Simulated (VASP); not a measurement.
# Fe (Fmmm) in VASP: further runs, part 2 of 2

VASP 6.6.1. The steps go on from the part before.

## (5) Single point, r2SCANh+D3(BJ), collinear spin, ferromagnetic start

Contents of POSCAR:

```
Fe
1.0
    0.0000000000      1.9417396906      1.9651051623
    1.4984397099      0.0000000000      1.9651051623
    1.4984397099      1.9417396906      0.0000000000
Fe
1
Direct
    0.0000000000      0.0000000000      0.0000000000
```

Contents of INCAR.step1:

```
PREC     = Accurate       # precision mode
ENCUT    = 500            # plane-wave cutoff, eV
EDIFF    = 1E-5           # SCF threshold, eV
ISMEAR   = 0              # smearing method
SIGMA    = 0.05           # smearing width, eV
LREAL    = False          # projectors in reciprocal space
LASPH    = True           # aspherical terms in the spheres
NELM     = 200            # most SCF steps
ALGO     = Normal         # electronic algorithm
ISIF     = 2              # what is computed and relaxed
LWAVE    = True           # write WAVECAR
LCHARG   = False          # write CHGCAR
ISPIN    = 2              # spin polarisation
MAGMOM   = 3              # initial moments
LORBIT   = 11             # projections on sites
LMAXMIX  = 4              # l up to which the mixer works
NBANDS   = 14             # bands
GGA      = PE             # functional
GGA_COMPAT= False        
KPAR     = 8
```

Contents of INCAR.step2:

```
PREC     = Accurate       # precision mode
ENCUT    = 500            # plane-wave cutoff, eV
EDIFF    = 1E-6           # SCF threshold, eV
ISMEAR   = 0              # smearing method
SIGMA    = 0.05           # smearing width, eV
LREAL    = False          # projectors in reciprocal space
LASPH    = True           # aspherical terms in the spheres
NELM     = 200            # most SCF steps
ALGO     = Normal         # electronic algorithm
ISIF     = 2              # what is computed and relaxed
LWAVE    = False          # write WAVECAR
LCHARG   = False          # write CHGCAR
ISPIN    = 2              # spin polarisation
MAGMOM   = 3              # initial moments
LORBIT   = 11             # projections on sites
LMAXMIX  = 4              # l up to which the mixer works
METAGGA  = R2SCAN         # meta-GGA
LHFCALC  = True           # exact exchange
AEXX     = 0.1            # exact-exchange fraction
LMIXTAU  = True         
PRECFOCK = Normal       
IVDW     = 12             # dispersion correction
NBANDS   = 14             # bands
ISTART   = 1            
VDW_S6   = 1.0          
VDW_S8   = 1.1236       
VDW_A1   = 0.4709       
VDW_A2   = 5.9157       
GGA_COMPAT= False        
KPAR     = 8
```

Contents of KPOINTS:

```
Automatic mesh
0
Gamma
  7 7 7
```

Potentials or basis: VASP PAW PBE potentials, release 64 (Fe).

Command:

```sh
cat potpaw_PBE.64/Fe/POTCAR > POTCAR
cp INCAR.step1 INCAR
mpirun -np 8 vasp_std > vasp.out
cp INCAR.step2 INCAR
mpirun -np 8 vasp_std > vasp.out
```

OUTCAR:

```text
PREC = Accurate
   ENCUT = 500
   EDIFF = 1E-6
   ISMEAR = 0
   LREAL = False
   LASPH = True
   NELM = 200
   ISIF = 2
   ISPIN = 2
   LORBIT = 11
   METAGGA = R2SCAN
   LHFCALC = True
   AEXX = 0.1
   PRECFOCK = Normal
   IVDW = 12
   ISTART = 1
 IVDW          = 12

 ion  position               nearest neighbor table
   1  0.000  0.000  0.000-

  LATTYP: Found a face centered orthorhombic cell.
 ALAT       =     2.9968794198
 B/A-ratio  =     1.2958410524
 C/A-ratio  =     1.3114342535

  Lattice vectors:

 A1 = (   0.0000000000,   1.9417396906,   1.9651051623)
 A2 = (   1.4984397099,   0.0000000000,   1.9651051623)
 A3 = (   1.4984397099,   1.9417396906,   0.0000000000)

Analysis of symmetry for initial positions (statically):
=====================================================================
 Subroutine PRICEL returns:
 Original cell was already a primitive cell.

 Routine SETGRP: Setting up the symmetry group for a
 face centered orthorhombic supercell.

 Subroutine GETGRP returns: Found  8 space group operations
 (whereof  8 operations were pure point group operations)
[... 618 lines left out ...]
     12      40.1915      0.00000
     13      40.2732      0.00000
     14      40.5743      0.00000
[... 379 lines left out ...]
      3       7.0471      0.00000
      4       7.2086      0.00000
      5       8.1251      0.00000
      6       9.6492      0.00000
      7      27.2508      0.00000
      8      28.4516      0.00000
      9      31.2565      0.00000
     10      32.0936      0.00000
     11      37.0757      0.00000
     12      38.9630      0.00000
     13      40.7377      0.00000
     14      46.5474      0.00000

 [... further k-points ...]

------------------------ aborting loop because EDIFF is reached ----------------------------------------

 Edisp (eV)   -0.19460

 E8    (eV) :    -0.0851

  FORCE on cell =-STRESS in cart. coord.  units (eV):
  Direction    XX          YY          ZZ          XY          YZ          ZX
  --------------------------------------------------------------------------------------
  -------------------------------------------------------------------------------------
  Total       0.52541     0.90638     0.87045     0.00000     0.00000     0.00000
  in kB      73.61497   126.99099   121.95722     0.00000     0.00000     0.00000
  external pressure =      107.52 kB  Pullay stress =        0.00 kB

 VOLUME and BASIS-vectors are now :
 -----------------------------------------------------------------------------
  energy-cutoff  :      500.00
  volume of cell :       11.44
      direct lattice vectors                 reciprocal lattice vectors
     0.000000000  1.941739691  1.965105162    -0.333680426  0.257501045  0.254439309
     1.498439710  0.000000000  1.965105162     0.333680426 -0.257501045  0.254439309
     1.498439710  1.941739691  0.000000000     0.333680426  0.257501045 -0.254439309

 POSITION                                       TOTAL-FORCE (eV/Angst)
 -----------------------------------------------------------------------------------
      0.00000      0.00000      0.00000         0.000000      0.000000      0.000000
 -----------------------------------------------------------------------------------
    total drift:                                0.000001     -0.000000      0.000000

  FREE ENERGIE OF THE ION-ELECTRON SYSTEM (eV)
  ---------------------------------------------------
  free  energy   TOTEN  =       -15.7340235109 eV

  energy  without entropy=      -15.7338534164  energy(sigma->0) =      -15.73393846

 total charge

# of ion       s       p       d       tot
------------------------------------------
    1        0.505   0.601   6.162   7.268

 magnetization (x)

# of ion       s       p       d       tot
------------------------------------------
    1       -0.013  -0.121   3.055   2.921
```

Wall time 31 min (8 MPI ranks of Intel Xeon Platinum 8259CL at 2.50GHz (Skylake/Cascade Lake), shared host); peak memory 0.14 GiB.

Results:

```yaml
Free_energy: -15.7340 eV
Pressure: 10.8 GPa
Net_moment: 2.87 μB per cell
Site_moments: Fe +2.92 μB
Valence_electrons_inside_the_program's_atomic_spheres: Fe 7.27
Dispersion_energy_per_atom: -0.195 eV
```

Caveat: the k points lie up to 0.44 Å⁻¹ apart; the PAW data sets were made with another functional, which shifts forces and pressure a little.

## (6) Relaxation of cell and atoms, revPBE+D3(BJ), collinear spin, ferromagnetic start

Contents of INCAR:

```
SYSTEM = Fe
ALGO = Normal
EDIFF = 1E-6
EDIFFG = -0.01
ENCUT = 600
GGA = RE
IBRION = 2
ISIF = 3
ISMEAR = -1
ISPIN = 2
IVDW = 12
LASPH = .True.
LCHARG = .False.
LMAXMIX = 4
LORBIT = 11
LREAL = .False.
LWAVE = .False.
MAGMOM = 3
NELM = 150
NSW = 60
PREC = Accurate
SIGMA = 0.05
```

Contents of KPOINTS:

```
k-points
0
Gamma
  13 13 13
  0 0 0
```

POSCAR is that of step 5.

Potentials or basis: VASP PAW PBE potentials, release 64 (Fe).

Command:

```sh
cat potpaw_PBE.64/Fe/POTCAR > POTCAR
mpirun -np 1 vasp_std > vasp.out
```

It took 3.1 min on 1 thread of Intel Xeon 6975P-C (Granite Rapids), shared host; peak memory 0.25 GiB.

It converged, with:

| Property | Result |
| --- | --- |
| Free energy | -8.5474 eV |
| Relaxed volume | 10.96 Å³/atom |
| Relaxed cell | a = 2.798 Å, b = 2.424 Å, c = 2.423 Å, α = 70.52°, β = 54.75°, γ = 54.73° |
| Space group after relaxing (to 0.1 Å) | Im-3m (No. 229) |
| Energy gained by relaxing | 29.3 meV/atom |
| Ionic steps | 16 |
| Pressure after relaxing | 0.0 GPa |
| Net moment | 2.10 μB per cell |
| Site moments | Fe +2.10 μB |
| Valence electrons inside the program's atomic spheres | Fe 7.34 |
| Dispersion energy per atom | -0.709 eV |

The path:
| step | energy change (eV) | largest force (eV/Å) | pressure (GPa) | volume (Å³) |
| --- | --- | --- | --- | --- |
| 1 | 0.0000 | 0.0000 | -6.45 | 11.44 |
| 2 | -0.0143 | 0.0000 | 5.98 | 10.69 |
| 3 | -0.0165 | 0.0000 | 2.31 | 10.87 |
| 4 | -0.0262 | 0.0000 | 2.54 | 10.84 |
| 5 | -0.0278 | 0.0000 | 2.99 | 10.82 |
| 6 | -0.0271 | 0.0000 | -3.44 | 11.15 |
| 7 | -0.0292 | 0.0000 | -0.02 | 10.97 |
| 8 | -0.0292 | 0.0000 | -0.20 | 10.97 |
| 9 | -0.0292 | 0.0000 | -0.11 | 10.97 |
| 10 | -0.0292 | 0.0000 | -0.05 | 10.97 |
| 11 | -0.0292 | 0.0000 | -0.05 | 10.97 |
| 12 | -0.0292 | 0.0000 | -0.08 | 10.97 |
| 13 | -0.0292 | 0.0000 | -0.12 | 10.97 |
| 14 | -0.0292 | 0.0000 | -0.09 | 10.97 |
| 15 | -0.0292 | 0.0000 | 0.15 | 10.96 |
| 16 | -0.0293 | 0.0000 | -0.03 | 10.96 |

Final structure:
```
Fe
1.0
     0.00000    1.97816    1.97903
     1.39975    0.00000    1.97903
     1.39975    1.97816    0.00000
Fe
1
Direct
  0.00000 0.00000 0.00000
```

Levels at points of the mesh, in eV from the Fermi level:
Spin up:
| k point | band 1 | band 2 | band 3 | band 4 | band 5 | band 6 | band 7 | band 8 | band 9 | band 10 |
| --- | --- | --- | --- | --- | --- | --- | --- | --- | --- | --- |
| (0.00, 0.00, 0.00) | -8.65 | -2.39 | -2.38 | -2.38 | -1.13 | -1.13 | 25.34 | 25.34 | 25.36 | 30.66 |
Spin down:
```tsv
k point	band 1	band 2	band 3	band 4	band 5	band 6	band 7
(0.00, 0.00, 0.00)	-8.52	-0.55	-0.55	-0.55	1.63	1.64	25.04
```

Caveat: the PAW data sets were made with another functional, which shifts forces and pressure a little.

## (7) Overview

```csv
task,level,potentials or basis,cell,k mesh,cutoff (eV),smearing,grid for exact exchange (PRECFOCK),share of exact exchange,screening parameter,second try,gap on the mesh (eV),pressure (GPa),moment (μB)
single point,PBE,"VASP PAW PBE potentials, release 64 (Fe)",as given,13 × 13 × 13,520,gaussian 0.025 eV,-,-,-,-,none,-1.4,2.19
single point,PBE,"VASP PAW PBE potentials, release 64 (Fe)",as given,13 × 13 × 13,520,gaussian 0.026 eV,-,-,-,-,none,-1.1,2.19
single point,PBEsol-based screened hybrid with 25 % exact exchange,"VASP PAW PBE potentials, release 64 (Fe_sv)",as given,7 × 7 × 7,510,fermi-dirac 0.05 eV,Normal,0.25,0.207 1/Å,-,none,6.5,2.87
single point,r2SCANh+D3(BJ),"VASP PAW PBE potentials, release 64 (Fe)",as given,7 × 7 × 7,500,gaussian 0.05 eV,Normal,0.1,-,timeout,none,10.8,2.87
relaxation of cell and atoms,revPBE+D3(BJ),"VASP PAW PBE potentials, release 64 (Fe)",relaxed,13 × 13 × 13,600,fermi-dirac 0.05 eV,-,-,-,-,none,0.0,2.10
```

Alike in all rows: spin collinear, ferromagnetic start.

Caveats: some runs use coarse meshes; the PAW data sets were made with another functional, which shifts forces and pressure a little (at least some runs); the stress differs along the axes, from -7 to 1 GPa (at least some runs); the stress differs along the axes, from -6 to 2 GPa (at least some runs).

Total energies depend on the potentials used, so only differences within one code and one set of settings carry meaning.
